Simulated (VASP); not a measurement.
# In2Se3 in VASP: single point with LDA

Aim: the single point of In2Se3 with LDA.

Program: VASP 6.6.1. These are calculated values, not measurements. Logs are shortened: lines on timing, memory, paths and dates and some standing lists are left out, and cuts for length are marked.

## Step 1: The cell of the first run

The cell holds a sheet with vacuum, 5 atoms: a = 3.980 Å, b = 3.980 Å, c = 37.300 Å, α = 90.00°, β = 90.00°, γ = 120.00°.

## Step 2: Single point, LDA

File INCAR:

```
SYSTEM = In2Se3
PREC = Accurate
ENCUT = 400
EDIFF = 1E-6
ISMEAR = 0
SIGMA = 0.03
LREAL = .False.
LASPH = .True.
NELM = 120
ALGO = Normal
ISIF = 2
LWAVE = .False.
LCHARG = .True.
LDIPOL = .True.
IDIPOL = 3
DIPOL = 0.5 0.5 0.278
LELF = .True.
LVHAR = .True.
LVACPOTAV = .True.
NBANDS = 30
GGA_COMPAT = .False.
NELMDL = -8
```

File KPOINTS:

```
regular mesh
0
Gamma
  12 12 1
  0 0 0
```

File POSCAR:

```
In2Se3
1.0
    3.9795560050      0.0000000000      0.0000000000
   -1.9897780025      3.4463965961      0.0000000000
    0.0000000000      0.0000000000     37.2999999992
Se In
3 2
Direct
    0.3333333333      0.6666666667      0.1866460906
    0.6666666667      0.3333333333      0.2867728413
    0.3333333333      0.6666666667      0.3659546053
    0.6666666667      0.3333333333      0.2199001017
    0.0000000000      0.0000000000      0.3308067901
```

Potentials or basis: VASP PAW LDA potentials, release 64 (Se, In_d).

The run is started by

```sh
cat potpaw_LDA.64/Se/POTCAR potpaw_LDA.64/In_d/POTCAR > POTCAR
mpirun -np 1 vasp_std > vasp.out
```

OUTCAR:

```text
SYSTEM = In2Se3
   PREC = Accurate
   ENCUT = 400
   EDIFF = 1E-6
   ISMEAR = 0
   LREAL = .False.
   LASPH = .True.
   NELM = 120
   ISIF = 2
   NELMDL = -8

 ion  position               nearest neighbor table
   1  0.333  0.667  0.187-   4 2.61   4 2.61   4 2.61
   2  0.667  0.333  0.287-   4 2.49   5 2.82   5 2.82   5 2.82
   3  0.333  0.667  0.366-   5 2.65   5 2.65   5 2.65
   4  0.667  0.333  0.220-   2 2.49   1 2.61   1 2.61   1 2.61
   5  0.000  0.000  0.331-   3 2.65   3 2.65   3 2.65   2 2.82   2 2.82   2 2.82

  LATTYP: Found a hexagonal cell.
 ALAT       =     3.9795560050
 C/A-ratio  =     9.3729049051

  Lattice vectors:

 A1 = (   3.9795560050,   0.0000000000,   0.0000000000)
 A2 = (  -1.9897780025,   3.4463965961,   0.0000000000)
 A3 = (   0.0000000000,   0.0000000000,  37.2999999992)

Analysis of symmetry for initial positions (statically):
=====================================================================
 Subroutine PRICEL returns:
 Original cell was already a primitive cell.

 Routine SETGRP: Setting up the symmetry group for a
 hexagonal supercell.

 Subroutine GETGRP returns: Found  6 space group operations
 (whereof  6 operations were pure point group operations)
 out of a pool of 24 trial point group operations.

The static configuration has the point symmetry C_3v.

Analysis of symmetry for dynamics (positions and initial velocities):
=====================================================================
 Subroutine PRICEL returns:
 Original cell was already a primitive cell.

 Routine SETGRP: Setting up the symmetry group for a
 hexagonal supercell.

 Subroutine GETGRP returns: Found  6 space group operations
 (whereof  6 operations were pure point group operations)
 out of a pool of 24 trial point group operations.

The dynamic configuration has the point symmetry C_3v.

 Subroutine INISYM returns: Found  6 space group operations
 (whereof  6 operations are pure point group operations),
 and found     1 'primitive' translations

----------------------------------------------------------------------------------------

                                     Primitive cell

  volume of cell :     511.5743

  direct lattice vectors                    reciprocal lattice vectors
     3.979556005  0.000000000  0.000000000     0.251284314  0.145079066  0.000000000
    -1.989778003  3.446396596  0.000000000     0.000000000  0.290158132  0.000000000
     0.000000000  0.000000000 37.299999999     0.000000000  0.000000000  0.026809651

  length of vectors
     3.979556005  3.979556005 37.299999999     0.290158132  0.290158132  0.026809651

  position of ions in fractional coordinates (direct lattice)
     0.333333333  0.666666667  0.186646091
     0.666666667  0.333333333  0.286772841
     0.333333333  0.666666667  0.365954605
     0.666666667  0.333333333  0.219900102
     0.000000000  0.000000000  0.330806790

  ion indices of the primitive-cell ions
   primitive index   ion index
                 1           1
                 2           2
                 3           3
                 4           4
                 5           5

----------------------------------------------------------------------------------------

 KPOINTS: regular mesh

Automatic generation of k-mesh.
 Grid dimensions read from file:
 generate k-points for:   12   12    1

 Generating k-lattice:

  Cartesian coordinates                     Fractional coordinates (reciprocal lattice)
     0.020940359  0.012089922  0.000000000     0.083333333 -0.000000000  0.000000000
     0.000000000  0.024179844  0.000000000     0.000000000  0.083333333  0.000000000
     0.000000000  0.000000000  0.026809651     0.000000000  0.000000000  1.000000000

  Length of vectors
     0.024179844  0.024179844  0.026809651

  Shift w.r.t. Gamma in fractional coordinates (k-lattice)
     0.000000000  0.000000000  0.000000000

 Subroutine IBZKPT returns following result:
 ===========================================

 Found     19 irreducible k-points:

 Following reciprocal coordinates:
            Coordinates               Weight
  0.000000  0.000000  0.000000      1.000000
  0.083333  0.000000  0.000000      6.000000
  0.166667  0.000000  0.000000      6.000000
  0.250000  0.000000  0.000000      6.000000
  0.333333  0.000000  0.000000      6.000000
  0.416667  0.000000  0.000000      6.000000
[... 11 lines left out ...]
  0.333333  0.250000  0.000000     12.000000
  0.333333  0.333333  0.000000      2.000000
   k-points           NKPTS =     19   k-points in BZ     NKDIM =     19   number of bands    NBANDS=     30
   number of dos      NEDOS =    301   number of ions     NIONS =      5
   total plane-waves  NPLWV = 196000
   dimension x,y,z NGX =    28 NGY =   28 NGZ =  250
   dimension x,y,z NGXF=    56 NGYF=   56 NGZF=  500
   ions per type =               3   2
   NGX,Y,Z   is equivalent  to a cutoff of  11.70, 11.70, 11.14 a.u.
   NGXF,Y,Z  is equivalent  to a cutoff of  23.39, 23.39, 22.28 a.u.
 SYSTEM =  In2Se3
   PREC   = accura    normal or accurate (medium, high low for compatibility)
   ISTART =      0    job   : 0-new  1-cont  2-samecut
   ICHARG =      2    charge: 1-file 2-atom 10-const
   ISPIN  =      1    spin polarized calculation?
   LNONCOLLINEAR =      F non collinear calculations
   LSORBIT =      F    spin-orbit coupling
   LASPH  =      T    aspherical Exc in radial PAW
   ENCUT  =  400.0 eV  29.40 Ry    5.42 a.u.   6.49  6.49 60.83*2*pi/ulx,y,z
   NELM   =    120;   NELMIN=  2; NELMDL= -8     # of ELM steps
   EDIFF  = 0.1E-05   stopping-criterion for ELM
   LREAL  =      F    real-space projection
   EDIFFG = 0.1E-04   stopping-criterion for IOM
   NSW    =      0    number of steps for IOM
   IBRION =     -1    ionic relax: 0-MD 1-quasi-New 2-CG
   NFREE  =      0    steps in history (QN), initial steepest desc. (CG)
   ISIF   =      2    stress and relaxation
   ISYM   =      2    0-nonsym 1-usesym 2-fastsym
   POTIM  = 0.5000    time-step for ionic-motion
   TEBEG  =    0.0;   TEEND  =   0.0 temperature during run
   PSTRESS=    0.0 pullay stress
   NELECT =      44.0000    total number of electrons
   NUPDOWN=      -1.0000    fix difference up-down
   EMIN   =  10.00;   EMAX   =-10.00  energy-range for DOS
   EFERMI =   0.00;   METHOD = LEGACY
   ISMEAR =     0;   SIGMA  =   0.03  broadening in eV -4-tet -1-fermi 0-gaus
   EFERMI_NEDOS =   21; number of points for ismear=-14 and -15
   IALGO  =     38    algorithm
   IMIX   =      4    mixing-type and parameters
     AMIX     =   0.40;   BMIX     =  1.00
     AMIX_MAG =   1.60;   BMIX_MAG =  1.00
  volume/ion in A,a.u.               =     102.31       690.45
  Fermi-wavevector in a.u.,A,eV,Ry     =   0.722641  1.365594  7.105106  0.522211
  Thomas-Fermi vector in A             =   1.812656
   LORBIT       =      0    0 simple, 1 ext, 2 COOP (PROOUT), +10 PAW based schemes
   GGA     = CA    functional components
   LHFCALC =     F    Hartree Fock is set to
   AEXX    =    0.0000 exact exchange contribution
   IVDW    =     0    specifies the selected vdW correction
   LEPSILON=     F    determine dielectric tensor
   LRPA    =     F    only Hartree local field effects (RPA)
 non-spin polarized calculation
 Gauss-broadening in eV      SIGMA  =   0.03
  energy-cutoff  :      400.00
  volume of cell :      511.57
 maximum number of plane-waves:      9385
 NGX is ok and might be reduce to    28
   NGX = 13   NGY = 13   NGZ =121

 number of electron      44.0000009 magnetization

 dipolmoment           0.000000      0.000000      0.096551 electrons x Angstroem

 Free energy of the ion-electron system (eV)
  ---------------------------------------------------
  ext. energy  EPLUGINS =         0.00000000
  ---------------------------------------------------
  free energy    TOTEN  =       -21.14722714 eV

  energy without entropy =      -21.14722714  energy(sigma->0) =      -21.14722714

 E-fermi :  -3.1788     XC(G=0):  -2.7806

 val. band max:       -3.3197975416   @ k =   0.1667   0.0000   0.0000
 cond. band min:      -2.5573255582   @ k =   0.0000   0.0000   0.0000
 fundamental gap:      0.7624719834
 Fermi energy:        -3.1788092004

 k-point     1 :       0.0000    0.0000    0.0000
  band No.  band energies     occupation
      1     -18.2004      2.00000
      2     -18.0140      2.00000
      3     -18.0140      2.00000
      4     -17.8856      2.00000
      5     -17.8856      2.00000
      6     -17.1387      2.00000
[... 22 lines left out ...]
     29       1.7661      0.00000
     30       2.0992      0.00000

 k-point     2 :       0.0833    0.0000    0.0000
  band No.  band energies     occupation
      1     -18.2032      2.00000
      2     -18.0424      2.00000
      3     -18.0094      2.00000
      4     -17.8918      2.00000
      5     -17.8852      2.00000
      6     -17.1776      2.00000
[... 22 lines left out ...]
     29       1.7394      0.00000
     30       2.1660      0.00000

 k-point     3 :       0.1667    0.0000    0.0000
  band No.  band energies     occupation
      1     -18.2234      2.00000
      2     -18.0940      2.00000
      3     -17.9974      2.00000
      4     -17.9019      2.00000
      5     -17.8832      2.00000
      6     -17.2595      2.00000
[... 22 lines left out ...]
     29       1.9583      0.00000
     30       2.4191      0.00000

 k-point     4 :       0.2500    0.0000    0.0000
  band No.  band energies     occupation
      1     -18.2775      2.00000
      2     -18.1159      2.00000
      3     -17.9833      2.00000
      4     -17.9111      2.00000
      5     -17.8782      2.00000
      6     -17.3546      2.00000
[... 22 lines left out ...]
     29       2.5558      0.00000
     30       2.8401      0.00000

 k-point     5 :       0.3333    0.0000    0.0000
  band No.  band energies     occupation
      1     -18.3379      2.00000
      2     -18.1166      2.00000
      3     -17.9724      2.00000
      4     -17.9190      2.00000
      5     -17.8697      2.00000
      6     -17.4375      2.00000
[... 22 lines left out ...]
     29       2.7114      0.00000
     30       3.3507      0.00000
[... 361 lines left out ...]
     29       3.3198      0.00000
     30       3.5544      0.00000

 k-point    17 :       0.2500    0.2500    0.0000
  band No.  band energies     occupation
      1     -18.3803      2.00000
      2     -18.1116      2.00000
      3     -17.9778      2.00000
      4     -17.9095      2.00000
      5     -17.8767      2.00000
      6     -17.4337      2.00000
[... 22 lines left out ...]
     29       3.4342      0.00000
     30       3.5877      0.00000

 k-point    18 :       0.3333    0.2500    0.0000
  band No.  band energies     occupation
      1     -18.3959      2.00000
      2     -18.1089      2.00000
      3     -17.9794      2.00000
      4     -17.9051      2.00000
      5     -17.8794      2.00000
      6     -17.4357      2.00000
[... 22 lines left out ...]
     29       3.5139      0.00000
     30       3.8789      0.00000

 k-point    19 :       0.3333    0.3333    0.0000
  band No.  band energies     occupation
      1     -18.3998      2.00000
      2     -18.1077      2.00000
      3     -17.9815      2.00000
      4     -17.8941      2.00000
      5     -17.8902      2.00000
      6     -17.4170      2.00000
[... 22 lines left out ...]
     29       3.9543      0.00000
     30       4.1012      0.00000

------------------------ aborting loop because EDIFF is reached ----------------------------------------

 vacuum level on the upper side and lower side of the slab       (xc-potential included)         0.332        -0.541

  FORCE on cell =-STRESS in cart. coord.  units (eV):
  Direction    XX          YY          ZZ          XY          YZ          ZX
  --------------------------------------------------------------------------------------
  -------------------------------------------------------------------------------------
  Total        0.1062009      0.1062009      0.1047692      0.0000000      0.0000000      0.0000000
  in kB        0.3326061      0.3326061      0.3281221      0.0000000      0.0000000      0.0000000
  external PRESSURE =       0.3311114 kB  Pullay stress =       0.0000000 kB

 VOLUME and BASIS-vectors are now :
 -----------------------------------------------------------------------------
  energy-cutoff  :      400.00
  volume of cell :      511.57
      direct lattice vectors                 reciprocal lattice vectors
     3.979556005  0.000000000  0.000000000     0.251284314  0.145079066  0.000000000
    -1.989778003  3.446396596  0.000000000     0.000000000  0.290158132  0.000000000
     0.000000000  0.000000000 37.299999999     0.000000000  0.000000000  0.026809651

 POSITION                                       TOTAL-FORCE (eV/Angst)
 -----------------------------------------------------------------------------------
     -0.00000      2.29760      6.96190         0.000000      0.000000     -0.028953
      1.98978      1.14880     10.69663         0.000000      0.000000     -0.001984
     -0.00000      2.29760     13.65011        -0.000000      0.000000      0.021247
      1.98978      1.14880      8.20227        -0.000000     -0.000000      0.007299
      0.00000      0.00000     12.33909         0.000000      0.000000      0.002392
 -----------------------------------------------------------------------------------
    total drift:                                0.000000      0.000000     -0.000132

  FREE ENERGIE OF THE ION-ELECTRON SYSTEM (eV)
  ---------------------------------------------------
  free  energy   TOTEN  =       -21.1472271421 eV

  energy  without entropy=      -21.1472271421  energy(sigma->0) =      -21.14722714

 vacuum level on the upper side and lower side of the slab         3.174         1.899
```

Run time: 16 min. Hardware: 1 thread of Intel Xeon 8259CL, shared host; peak memory 0.45 GiB.

Results:

| Property | Result |
| --- | --- |
| Free energy | -21.1472 eV |
| Largest force | 0.029 eV/Å |
| Band gap on the k mesh | 0.76 eV (least direct gap 0.84 eV) |
| Ionisation potential of the upper face | 6.49 eV |

Forces in eV/Å, atoms in the order of the input:
```
Se   0.000  0.000 -0.029
Se   0.000  0.000 -0.002
Se   0.000  0.000  0.021
In   0.000  0.000  0.007
In   0.000  0.000  0.002
```

Caveat: semilocal functionals underestimate gaps, and a narrow one can read as zero; spin-orbit coupling is left out, which moves the levels of the heavy elements.
